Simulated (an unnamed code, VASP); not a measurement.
## Ta3AlN4 in VASP and in the unnamed code

The input INCAR:

```
SYSTEM = Ta3AlN4
PREC = Accurate ; ENCUT = 600
EDIFF = 1E-6 ; ISMEAR = 0
SIGMA = 0.1 ; LREAL = .FALSE.
LASPH = .TRUE. ; NELM = 100
ALGO = Normal ; ISIF = 3
LWAVE = .FALSE. ; LCHARG = .FALSE.
GGA = PE ; IBRION = 2
NSW = 90 ; EDIFFG = -0.04
```

The input KPOINTS:

```
Automatic mesh
0
G
  4 4 4
  0 0 0
```

POSCAR

```
Ta3AlN4
1.0
    4.7479522600      0.0000000000      0.0000000000
    0.0000000000      4.7479522600      0.0000000000
    0.0000000000      0.0000000000      4.7479522600
Ta Al N
3 1 4
Direct
    0.0000000000      0.0000000000      0.5000000000
    0.5000000000      0.0000000000      0.0000000000
    0.0000000000      0.5000000000      0.0000000000
    0.5000000000      0.5000000000      0.5000000000
    0.5000000000      0.5000000000      0.0000000000
    0.0000000000      0.5000000000      0.5000000000
    0.5000000000      0.0000000000      0.5000000000
    0.0000000000      0.0000000000      0.0000000000
```

Input for the unnamed code:

```yaml
crystal:
  lattice:
    - [4.74795226, 0.0, 0.0]
    - [0.0, 4.74795226, 0.0]
    - [0.0, 0.0, 4.74795226]
  atoms:
    - { symbol: Ta, position: [0.0, 0.0, 0.5] }
    - { symbol: Ta, position: [0.5, 0.0, 0.0] }
    - { symbol: Ta, position: [0.0, 0.5, 0.0] }
    - { symbol: Al, position: [0.5, 0.5, 0.5] }
    - { symbol: "N", position: [0.5, 0.5, 0.0] }
    - { symbol: "N", position: [0.0, 0.5, 0.5] }
    - { symbol: "N", position: [0.5, 0.0, 0.5] }
    - { symbol: "N", position: [0.0, 0.0, 0.0] }
basis:
  ecutwfc: 420
kpoints:
  mp_grid: { grid: [4, 4, 4] }
hamiltonian:
  xc: pbe
scf:
  occupations: { method: gaussian, width: 0.1 }
  lower_state_search: "off"
output:
  forces: true
  stress: true
  eigenvalues: true
relax:
  adjacent_minimum: "off"
  f_tol: 0.04
  max_steps: 70
  cell: { stress_tol: 0.4 }
```

Alike in both runs: task relaxation of cell and atoms; functional PBE; k mesh 4 × 4 × 4; occupations gaussian, width 0.1 eV; no spin polarisation.

```csv
,VASP,unnamed code
version,VASP 6.6.1,unnamed code
potentials or method,"VASP PAW PBE potentials, release 64 (Ta_pv, Al, N), cutoff 600 eV","scalar-relativistic, plane waves, PAW"
valence electrons in the cell,56,62
```

VASP gave:

- gap on the k mesh at the Fermi level, each at its own relaxed structure (eV): none
- relaxed volume (Å³/atom): 10.53
- relaxed length of the cell vector where the two differ most in proportion (Å): 4.383

**Question.** What did the unnamed code give for the same quantities?

**Answer.** gap on the k mesh at the Fermi level, each at its own relaxed structure (eV): none; relaxed volume (Å³/atom): 10.51; relaxed length of the cell vector where the two differ most in proportion (Å): 4.381.

A gap of «none» marks a metal or a gap that the smearing closes. VASP's potentials hold 56 valence electrons a cell and the unnamed code's 62, so a difference there can come from the potentials and not from the codes.

Spin-orbit coupling is off throughout. Noted on VASP's run: the volume moved by over 15 %.

Cost of the runs:

|  | VASP | unnamed code |
| --- | --- | --- |
| wall time | not given | 21 s |
| run on | 1 core | 1 thread |
| processor | Intel Xeon 8259CL | Arm Neoverse V1 |
| launch command | `mpirun -np 1 vasp_std > vasp.out` | `dft run input.yaml --threads 1 --pin off --max-ram 2560MiB --backend cpu --events-out ev --progress --plain --runs-dir out` |

Each run was timed once on a host shared with other jobs, which can slow it. The unnamed code's time covers its whole relaxation, of 8 steps. The unnamed code was a development build.
